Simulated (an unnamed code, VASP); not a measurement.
**CoO in VASP and in the unnamed code**

```
Co O
1.0
     1.52750    0.88190    2.21677
    -1.52750    0.88190    2.21677
     0.00000   -1.76381    2.21677
Co O
1 1
Direct
  0.00000 0.00000 0.00000
  0.50000 0.50000 0.50000
```

Alike in both runs: functional PBEsol; k mesh 18 × 18 × 18; occupations gaussian, width 0.1 eV; collinear spin.

The unnamed code relaxed the structure, and its values are those at the end. VASP's run is a single point on that final structure, the one shown.

|  | VASP | unnamed code |
| --- | --- | --- |
| version | VASP 6.6.1 | unnamed code |
| potentials or method | VASP PAW PBE potentials, release 64 (Co, O) | scalar-relativistic, plane waves, PAW |
| plane-wave cutoff (eV) | 520 | 420 |
| valence electrons in the cell | 15 | 23 |

```tsv
	VASP	unnamed code	unnamed code less VASP
gap on the k mesh at the Fermi level (eV)	none	none	-
pressure (GPa)	-0.8	0.0	+0.83
net moment per atom (μB)	1.34	1.36	+0.023
size of the moment on the site where the two differ most (μB)	2.37	2.32	-0.051
```

VASP's potentials were made for PBE, not for PBEsol. Site moments also hang on the region over which each program counts them. A gap of «none» marks a metal or a gap that the smearing closes. The functional is the same, so the differences come from potentials, cutoffs and numerics. VASP's potentials hold 15 valence electrons a cell and the unnamed code's 23, so a difference there can come from the potentials and not from the codes.

How long it took:

- unnamed code: 157 s of wall time on 1 thread of an Intel Xeon 6975P-C (Granite Rapids), started by `dft run input.yaml --threads 1 --pin off --max-ram 2560MiB --backend cpu --events-out ev --progress --plain --runs-dir out`.

Each time is that of a single run on a host shared with other jobs, which can slow it. The unnamed code's time covers its whole relaxation, of 11 steps. The unnamed code was a development build.
